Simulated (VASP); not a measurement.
Write the native input for VASP 6.6.1 that does the following.

```
Task                   : single point
Functional             : PBE
Dispersion             : D3(BJ)
Potentials or basis    : VASP PAW PBE potentials, release 64 (Si, O, H)
Cutoff                 : 520 eV
k mesh                 : 1 × 1 × 1
Occupations            : fermi-dirac, width 0.05 eV
Spin                   : collinear spin
Starting moments       : [0.0, 0.0, 0.0, 0.0, 0.0, 0.0, 0.0, 0.0, 0.0, 0.0, 0.0, 0.0, 0.0, 0.0, 0.0, 0.0, 0.0, 0.0, 0.0, 0.0, 0.0, 0.0, 0.0, 0.0, 0.79] μB
Dipole correction      : no
Further INCAR settings : ALGO = Normal; EDIFF = 1e-06; NBANDS = 86
```

The structure of Si8HO16 (a cell with a defect) lies in POSCAR:

```
Si8HO16
1.0
    7.1600000000      0.0000000000      0.0000000000
    0.0000000000      7.1600000000      0.0000000000
    0.0000000000      0.0000000000      7.1600000000
Si O H
8 16 1
Direct
    0.2533659218      0.2946368715      0.2787569832
    0.2306703911      0.7264106145      0.7922625698
    0.7908798883      0.2119832402      0.7133519553
    0.7260335196      0.7730726257      0.2243854749
    1.0131843575      1.0210335196      1.0123882682
    0.4700139665     -0.0051117318      0.5135195531
    0.5275698324      0.4637569832     -0.0214385475
   -0.0217039106      0.5350977654      0.4895391061
    0.1534357542      0.1431424581      0.1507262570
    0.3726256983      0.8540223464      0.6643854749
    0.6665223464      0.3247346369      0.8610474860
    0.8496089385      0.6996648045      0.3962569832
    0.6669832402      0.6037011173      0.0961731844
    0.8675698324      0.3614245810      0.5546508380
    0.1152653631      0.8198184358      0.9646787709
    0.3301396648      0.1814804469      0.4696089385
    0.0877932961      0.6125837989      0.6737011173
    0.5324860335      0.8883659218      0.3148184358
    0.9710754190      0.1011312849      0.7989804469
    0.4419832402      0.3332960894      0.1489106145
    0.6696787709      0.0721787709      0.5875837989
    0.3456983240      0.5519832402      0.8759217877
    0.8271229050      0.9502234637      0.1284078212
    0.1289664804      0.4804189944      0.3260893855
    0.7289664804      0.8034078212      0.7812849162
```

These files were run (other wordings do the same):

INCAR

```
ALGO = Normal
EDIFF = 1E-6
ENCUT = 520
GGA = PE
GGA_COMPAT = F
ISIF = 2
ISMEAR = -1
ISPIN = 2
IVDW = 12
LASPH = T
LCHARG = F
LORBIT = 11
LREAL = F
LWAVE = F
MAGMOM = 0 0 0 0 0 0 0 0 0 0 0 0 0 0 0 0 0 0 0 0 0 0 0 0 0.79
NBANDS = 86
NELM = 200
PREC = Accurate
SIGMA = 0.05
```

KPOINTS

```
k-points
0
Gamma
  1 1 1
```

Potentials or basis: VASP PAW PBE potentials, release 64 (Si, O, H).

The run is started by

```sh
$ cat potpaw_PBE.64/Si/POTCAR potpaw_PBE.64/O/POTCAR potpaw_PBE.64/H/POTCAR > POTCAR
$ mpirun -np 1 vasp_gam > vasp.out
```

Results of the run:

| Quantity | Value |
| --- | --- |
| Pressure | -1.9 GPa |
| Largest force | 3.868 eV/Å |
| Net moment | 1.00 μB per cell |
| Site moments | Si +0.00, -0.00 (each value once); O +0.00, +0.01, +0.02 (each value once); H +0.38 μB |
| Valence electrons inside the program's atomic spheres | Si 1.59, 1.65, 1.62, 1.61, 1.55, 1.54, 1.57, 1.66; O 5.24, 5.22, 5.25, 5.28, 5.16, 5.29, 5.14, 5.19, 5.20, 5.26, 5.23, 5.21 (each value once); H 0.39 |
| Dispersion energy per atom | -0.114 eV |

Caveat: the k points lie up to 0.88 Å⁻¹ apart, too coarse for converged energies, forces and pressures.

It took 2.5 min on 1 thread of Intel Xeon 8481C (shared host), peak memory 0.5 GiB.
